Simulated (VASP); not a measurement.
# GaSb (F-43m) in VASP: settings compared

GaSb is run at these levels: LDA, PBE; tasks: single point.

All numbers are computed with VASP 6.6.1; they aren't measurements. Logs are shortened: lines on timing, memory, paths and dates and some standing lists are left out, and cuts for length are marked.

## 1. The cell of the first run

It takes space group F-43m (No. 216, cubic). Conventional cell: a = 6.137 Å, b = 6.137 Å, c = 6.137 Å, α = 90.00°, β = 90.00°, γ = 90.00°. Ga (site symmetry -43m) has 4 Sb at 2.66 Å within 3.5 Å. Within 3.5 Å of Sb (site symmetry -43m) lie 4 Ga at 2.66 Å.

## 2. Single point, LDA

Input file INCAR:

```
SYSTEM = GaSb
PREC = Accurate
ENCUT = 500
EDIFF = 1E-6
ISMEAR = -1
SIGMA = 0.1
LREAL = .False.
LASPH = .True.
NELM = 120
ALGO = Normal
ISIF = 2
LWAVE = .False.
LCHARG = .True.
LELF = .True.
LVHAR = .True.
NBANDS = 16
GGA_COMPAT = .False.
```

Input file KPOINTS:

```
Automatic mesh
0
Gamma
  6 6 6
  0 0 0
```

Input file POSCAR:

```
GaSb
1.0
    0.0000000000      3.0686040000      3.0686040000
    3.0686040000      0.0000000000      3.0686040000
    3.0686040000      3.0686040000      0.0000000000
Ga Sb
1 1
Direct
    0.0000000000      0.0000000000      0.0000000000
    0.7500000000      0.7500000000      0.7500000000
```

Potentials or basis: VASP PAW LDA potentials, release 64 (Ga_d, Sb).

Run with:

```
cat potpaw_LDA.64/Ga_d/POTCAR potpaw_LDA.64/Sb/POTCAR > POTCAR
mpirun -np 1 vasp_std > vasp.out
```

OUTCAR:

```text
SYSTEM = GaSb
   PREC = Accurate
   ENCUT = 500
   EDIFF = 1E-6
   ISMEAR = -1
   LREAL = .False.
   LASPH = .True.
   NELM = 120
   ISIF = 2

 ion  position               nearest neighbor table
   1  0.000  0.000  0.000-   2 2.66   2 2.66   2 2.66   2 2.66
   2  0.750  0.750  0.750-   1 2.66   1 2.66   1 2.66   1 2.66

  LATTYP: Found a face centered cubic cell.
 ALAT       =     6.1372080000

  Lattice vectors:

 A1 = (   0.0000000000,   3.0686040000,   3.0686040000)
 A2 = (   3.0686040000,   0.0000000000,   3.0686040000)
 A3 = (   3.0686040000,   3.0686040000,   0.0000000000)

Analysis of symmetry for initial positions (statically):
=====================================================================
 Subroutine PRICEL returns:
 Original cell was already a primitive cell.

 Routine SETGRP: Setting up the symmetry group for a
 face centered cubic supercell.

 Subroutine GETGRP returns: Found 24 space group operations
 (whereof 24 operations were pure point group operations)
 out of a pool of 48 trial point group operations.

The static configuration has the point symmetry T_d .

Analysis of symmetry for dynamics (positions and initial velocities):
=====================================================================
 Subroutine PRICEL returns:
 Original cell was already a primitive cell.

 Routine SETGRP: Setting up the symmetry group for a
 face centered cubic supercell.

 Subroutine GETGRP returns: Found 24 space group operations
 (whereof 24 operations were pure point group operations)
 out of a pool of 48 trial point group operations.

The dynamic configuration has the point symmetry T_d .

 Subroutine INISYM returns: Found 24 space group operations
 (whereof 24 operations are pure point group operations),
 and found     1 'primitive' translations

----------------------------------------------------------------------------------------

                                     Primitive cell

  volume of cell :      57.7900

  direct lattice vectors                    reciprocal lattice vectors
     0.000000000  3.068604000  3.068604000    -0.162940542  0.162940542  0.162940542
     3.068604000  0.000000000  3.068604000     0.162940542 -0.162940542  0.162940542
     3.068604000  3.068604000  0.000000000     0.162940542  0.162940542 -0.162940542

  length of vectors
     4.339661394  4.339661394  4.339661394     0.282221298  0.282221298  0.282221298

  position of ions in fractional coordinates (direct lattice)
     0.000000000  0.000000000  0.000000000
     0.750000000  0.750000000  0.750000000

  ion indices of the primitive-cell ions
   primitive index   ion index
                 1           1
                 2           2

----------------------------------------------------------------------------------------

 KPOINTS: Automatic mesh

Automatic generation of k-mesh.
 Grid dimensions read from file:
 generate k-points for:    6    6    6

 Generating k-lattice:

  Cartesian coordinates                     Fractional coordinates (reciprocal lattice)
    -0.027156757  0.027156757  0.027156757     0.166666667  0.000000000  0.000000000
     0.027156757 -0.027156757  0.027156757     0.000000000  0.166666667  0.000000000
     0.027156757  0.027156757 -0.027156757     0.000000000  0.000000000  0.166666667

  Length of vectors
     0.047036883  0.047036883  0.047036883

  Shift w.r.t. Gamma in fractional coordinates (k-lattice)
     0.000000000  0.000000000  0.000000000

 Subroutine IBZKPT returns following result:
 ===========================================

 Found     16 irreducible k-points:

 Following reciprocal coordinates:
            Coordinates               Weight
  0.000000  0.000000  0.000000      1.000000
  0.166667  0.000000  0.000000      8.000000
  0.333333  0.000000  0.000000      8.000000
  0.500000  0.000000  0.000000      4.000000
  0.166667  0.166667  0.000000      6.000000
  0.333333  0.166667  0.000000     24.000000
[... 8 lines left out ...]
 -0.333333  0.333333  0.166667     24.000000
 -0.333333  0.500000  0.166667     12.000000
   k-points           NKPTS =     16   k-points in BZ     NKDIM =     16   number of bands    NBANDS=     16
   number of dos      NEDOS =    301   number of ions     NIONS =      2
   total plane-waves  NPLWV =  32768
   dimension x,y,z NGX =    32 NGY =   32 NGZ =   32
   dimension x,y,z NGXF=    64 NGYF=   64 NGZF=   64
   ions per type =               1   1
   NGX,Y,Z   is equivalent  to a cutoff of  12.26, 12.26, 12.26 a.u.
   NGXF,Y,Z  is equivalent  to a cutoff of  24.52, 24.52, 24.52 a.u.
 SYSTEM =  GaSb
   PREC   = accura    normal or accurate (medium, high low for compatibility)
   ISTART =      0    job   : 0-new  1-cont  2-samecut
   ICHARG =      2    charge: 1-file 2-atom 10-const
   ISPIN  =      1    spin polarized calculation?
   LNONCOLLINEAR =      F non collinear calculations
   LSORBIT =      F    spin-orbit coupling
   LASPH  =      T    aspherical Exc in radial PAW
   ENCUT  =  500.0 eV  36.75 Ry    6.06 a.u.   7.91  7.91  7.91*2*pi/ulx,y,z
   NELM   =    120;   NELMIN=  2; NELMDL= -5     # of ELM steps
   EDIFF  = 0.1E-05   stopping-criterion for ELM
   LREAL  =      F    real-space projection
   EDIFFG = 0.1E-04   stopping-criterion for IOM
   NSW    =      0    number of steps for IOM
   IBRION =     -1    ionic relax: 0-MD 1-quasi-New 2-CG
   NFREE  =      0    steps in history (QN), initial steepest desc. (CG)
   ISIF   =      2    stress and relaxation
   ISYM   =      2    0-nonsym 1-usesym 2-fastsym
   POTIM  = 0.5000    time-step for ionic-motion
   TEBEG  =    0.0;   TEEND  =   0.0 temperature during run
   PSTRESS=    0.0 pullay stress
   NELECT =      18.0000    total number of electrons
   NUPDOWN=      -1.0000    fix difference up-down
   EMIN   =  10.00;   EMAX   =-10.00  energy-range for DOS
   EFERMI =   0.00;   METHOD = LEGACY
   ISMEAR =    -1;   SIGMA  =   0.10  broadening in eV -4-tet -1-fermi 0-gaus
   EFERMI_NEDOS =   21; number of points for ismear=-14 and -15
   IALGO  =     38    algorithm
   IMIX   =      4    mixing-type and parameters
     AMIX     =   0.40;   BMIX     =  1.00
     AMIX_MAG =   1.60;   BMIX_MAG =  1.00
  volume/ion in A,a.u.               =      28.89       194.99
  Fermi-wavevector in a.u.,A,eV,Ry     =   1.109724  2.097074 16.755390  1.231486
  Thomas-Fermi vector in A             =   2.246267
   LORBIT       =      0    0 simple, 1 ext, 2 COOP (PROOUT), +10 PAW based schemes
   GGA     = CA    functional components
   LHFCALC =     F    Hartree Fock is set to
   AEXX    =    0.0000 exact exchange contribution
   IVDW    =     0    specifies the selected vdW correction
   LEPSILON=     F    determine dielectric tensor
   LRPA    =     F    only Hartree local field effects (RPA)
 non-spin polarized calculation
  energy-cutoff  :      500.00
  volume of cell :       57.79
 maximum number of plane-waves:      1484
   NGX = 15   NGY = 15   NGZ = 15

 number of electron      17.9999990 magnetization

 Free energy of the ion-electron system (eV)
  ---------------------------------------------------
  ext. energy  EPLUGINS =         0.00000000
  ---------------------------------------------------
  free energy    TOTEN  =        -8.62859972 eV

  energy without entropy =       -8.62355555  energy(sigma->0) =       -8.62607764

 E-fermi :   4.6334     XC(G=0):  -9.3546

 val. band max:        4.5891262226   @ k =   0.0000   0.0000   0.0000
 cond. band min:       4.8636947256   @ k =   0.5000   0.0000   0.0000
 fundamental gap:      0.2745685031
 Fermi energy:         4.6334180140

 k-point     1 :       0.0000    0.0000    0.0000
  band No.  band energies     occupation
      1     -10.5415      2.00000
      2     -10.5415      2.00000
      3     -10.5415      2.00000
      4     -10.4938      2.00000
      5     -10.4938      2.00000
      6      -6.8638      2.00000
[... 8 lines left out ...]
     15      13.1278      0.00000
     16      13.1278      0.00000

 k-point     2 :       0.1667    0.0000    0.0000
  band No.  band energies     occupation
      1     -10.5481      2.00000
      2     -10.5386      2.00000
      3     -10.5386      2.00000
      4     -10.4941      2.00000
      5     -10.4941      2.00000
      6      -6.5857      2.00000
[... 8 lines left out ...]
     15      12.1377      0.00000
     16      12.1377      0.00000

 k-point     3 :       0.3333    0.0000    0.0000
  band No.  band energies     occupation
      1     -10.5612      2.00000
      2     -10.5334      2.00000
      3     -10.5334      2.00000
      4     -10.4940      2.00000
      5     -10.4940      2.00000
      6      -5.8457      2.00000
[... 8 lines left out ...]
     15      12.6195      0.00000
     16      12.6195      0.00000

 k-point     4 :       0.5000    0.0000    0.0000
  band No.  band energies     occupation
      1     -10.5676      2.00000
      2     -10.5313      2.00000
      3     -10.5313      2.00000
      4     -10.4936      2.00000
      5     -10.4936      2.00000
      6      -5.2663      2.00000
[... 8 lines left out ...]
     15      14.3593      0.00000
     16      14.3593      0.00000

 k-point     5 :       0.1667    0.1667    0.0000
  band No.  band energies     occupation
      1     -10.5533      2.00000
      2     -10.5358      2.00000
      3     -10.5358      2.00000
      4     -10.4961      2.00000
      5     -10.4928      2.00000
      6      -6.4907      2.00000
[... 8 lines left out ...]
     15      11.9534      0.00000
     16      13.4754      0.00000

 k-point     6 :       0.3333    0.1667    0.0000
  band No.  band energies     occupation
      1     -10.5640      2.00000
      2     -10.5313      2.00000
      3     -10.5303      2.00000
      4     -10.4976      2.00000
      5     -10.4923      2.00000
      6      -5.8874      2.00000
[... 8 lines left out ...]
     15      13.1307      0.00000
     16      13.6748      0.00000

 k-point     7 :       0.5000    0.1667    0.0000
  band No.  band energies     occupation
      1     -10.5705      2.00000
      2     -10.5292      2.00000
      3     -10.5277      2.00000
      4     -10.4965      2.00000
      5     -10.4930      2.00000
      6      -5.1333      2.00000
[... 8 lines left out ...]
     15      14.1954      0.00000
     16      14.4019      0.00000

 k-point     8 :      -0.3333    0.1667    0.0000
  band No.  band energies     occupation
      1     -10.5677      2.00000
      2     -10.5299      2.00000
      3     -10.5298      2.00000
      4     -10.4949      2.00000
      5     -10.4944      2.00000
      6      -5.3547      2.00000
[... 8 lines left out ...]
     15      12.6615      0.00000
     16      14.2133      0.00000

 k-point     9 :      -0.1667    0.1667    0.0000
  band No.  band energies     occupation
      1     -10.5574      2.00000
      2     -10.5353      2.00000
      3     -10.5333      2.00000
      4     -10.4954      2.00000
      5     -10.4936      2.00000
      6      -6.1441      2.00000
[... 8 lines left out ...]
     15      12.7697      0.00000
     16      12.9217      0.00000

 k-point    10 :       0.3333    0.3333    0.0000
  band No.  band energies     occupation
      1     -10.5745      2.00000
      2     -10.5240      2.00000
      3     -10.5240      2.00000
      4     -10.5019      2.00000
      5     -10.4909      2.00000
      6      -5.4497      2.00000
[... 8 lines left out ...]
     15      14.5137      0.00000
     16      14.9768      0.00000

 k-point    11 :       0.5000    0.3333    0.0000
  band No.  band energies     occupation
      1     -10.5792      2.00000
      2     -10.5223      2.00000
      3     -10.5210      2.00000
      4     -10.5021      2.00000
      5     -10.4912      2.00000
      6      -4.7560      2.00000
[... 8 lines left out ...]
     15      14.7557      0.00000
     16      15.1438      0.00000

 k-point    12 :      -0.3333    0.3333    0.0000
  band No.  band energies     occupation
      1     -10.5753      2.00000
      2     -10.5257      2.00000
      3     -10.5236      2.00000
      4     -10.4983      2.00000
      5     -10.4936      2.00000
      6      -4.6975      2.00000
[... 8 lines left out ...]
     15      12.6046      0.00000
     16      16.3902      0.00000

 k-point    13 :       0.5000    0.5000    0.0000
  band No.  band energies     occupation
      1     -10.5843      2.00000
      2     -10.5180      2.00000
      3     -10.5180      2.00000
      4     -10.5052      2.00000
      5     -10.4899      2.00000
      6      -4.4541      2.00000
[... 8 lines left out ...]
     15      15.1780      0.00000
     16      15.6873      0.00000

 k-point    14 :       0.5000    0.3333    0.1667
  band No.  band energies     occupation
      1     -10.5721      2.00000
      2     -10.5277      2.00000
      3     -10.5249      2.00000
      4     -10.4989      2.00000
      5     -10.4925      2.00000
      6      -5.2128      2.00000
[... 8 lines left out ...]
     15      13.4607      0.00000
     16      15.3899      0.00000

 k-point    15 :      -0.3333    0.3333    0.1667
  band No.  band energies     occupation
      1     -10.5751      2.00000
      2     -10.5271      2.00000
      3     -10.5225      2.00000
      4     -10.4982      2.00000
      5     -10.4936      2.00000
      6      -4.6963      2.00000
[... 8 lines left out ...]
     15      14.8690      0.00000
     16      15.0696      0.00000

 k-point    16 :      -0.3333    0.5000    0.1667
  band No.  band energies     occupation
      1     -10.5796      2.00000
      2     -10.5236      2.00000
      3     -10.5193      2.00000
      4     -10.5013      2.00000
      5     -10.4922      2.00000
      6      -4.4221      2.00000
[... 8 lines left out ...]
     15      14.4036      0.00000
     16      15.7288      0.00000

------------------------ aborting loop because EDIFF is reached ----------------------------------------

  FORCE on cell =-STRESS in cart. coord.  units (eV):
  Direction    XX          YY          ZZ          XY          YZ          ZX
  --------------------------------------------------------------------------------------
  -------------------------------------------------------------------------------------
  Total       -0.6879433     -0.6879433     -0.6879433      0.0000000      0.0000000     -0.0000000
  in kB      -19.0726356    -19.0726356    -19.0726356      0.0000000      0.0000000     -0.0000000
  external PRESSURE =     -19.0726356 kB  Pullay stress =       0.0000000 kB

 VOLUME and BASIS-vectors are now :
 -----------------------------------------------------------------------------
  energy-cutoff  :      500.00
  volume of cell :       57.79
      direct lattice vectors                 reciprocal lattice vectors
     0.000000000  3.068604000  3.068604000    -0.162940542  0.162940542  0.162940542
     3.068604000  0.000000000  3.068604000     0.162940542 -0.162940542  0.162940542
     3.068604000  3.068604000  0.000000000     0.162940542  0.162940542 -0.162940542

 POSITION                                       TOTAL-FORCE (eV/Angst)
 -----------------------------------------------------------------------------------
      0.00000      0.00000      0.00000         0.000000      0.000000      0.000000
      4.60291      4.60291      4.60291        -0.000000     -0.000000     -0.000000
 -----------------------------------------------------------------------------------
    total drift:                               -0.000000     -0.000000     -0.000000

  FREE ENERGIE OF THE ION-ELECTRON SYSTEM (eV)
  ---------------------------------------------------
  free  energy   TOTEN  =        -8.6285997182 eV

  energy  without entropy=       -8.6235555519  energy(sigma->0) =       -8.62607764
```

Run time: 7.6 s. Hardware: 1 thread of Intel Xeon (Emerald Rapids), shared host; peak memory 0.16 GiB.

What came out:

```
Free energy            : -8.6286 eV
Pressure               : -1.9 GPa
Band gap on the k mesh : zero (filled and empty bands touch)
```

Caveat: semilocal functionals underestimate gaps, and a narrow one can read as zero; spin-orbit coupling is left out, which moves the levels of the heavy elements.

## 3. Single point, PBE, non-collinear spin, zero start, spin-orbit coupling

Input file INCAR:

```
SYSTEM = GaSb
PREC = Accurate
ENCUT = 500
EDIFF = 1E-6
ISMEAR = -1
SIGMA = 0.1
LREAL = .FALSE.
LASPH = .TRUE.
NELM = 200
ALGO = Normal
ISIF = 2
LWAVE = .FALSE.
LCHARG = .FALSE.
MAGMOM = 0 0 0 0 0 0
LORBIT = 11
LSORBIT = .TRUE.
GGA_COMPAT = .FALSE.
LORBMOM = .TRUE.
GGA = PE
NBANDS = 30
```

Input file KPOINTS:

```
Automatic mesh
0
G
  6 6 6
  0 0 0
```

POSCAR is that of step 2.

Potentials or basis: VASP PAW PBE potentials, release 64 (Ga_d, Sb).

Run with:

```
cat potpaw_PBE.64/Ga_d/POTCAR potpaw_PBE.64/Sb/POTCAR > POTCAR
mpirun -np 1 vasp_ncl > vasp.out
```

Run time: 82 s. Hardware: 1 thread of Intel Xeon 8481C, shared host; peak memory 0.32 GiB.

Results (log left out):

```yaml
Free_energy: -7.3996 eV
Pressure: 2.0 GPa
Net_moment: 0.00 μB per cell
Valence_electrons_inside_the_program's_atomic_spheres: Ga 11.63; Sb 2.50
```

Moments on the atoms (μB; x, y, z):
```
Ga  0.00 0.00 0.00
Sb  0.00 0.00 0.00
```

The gap in the log of VASP goes by the Fermi energy; the results here count the filled bands.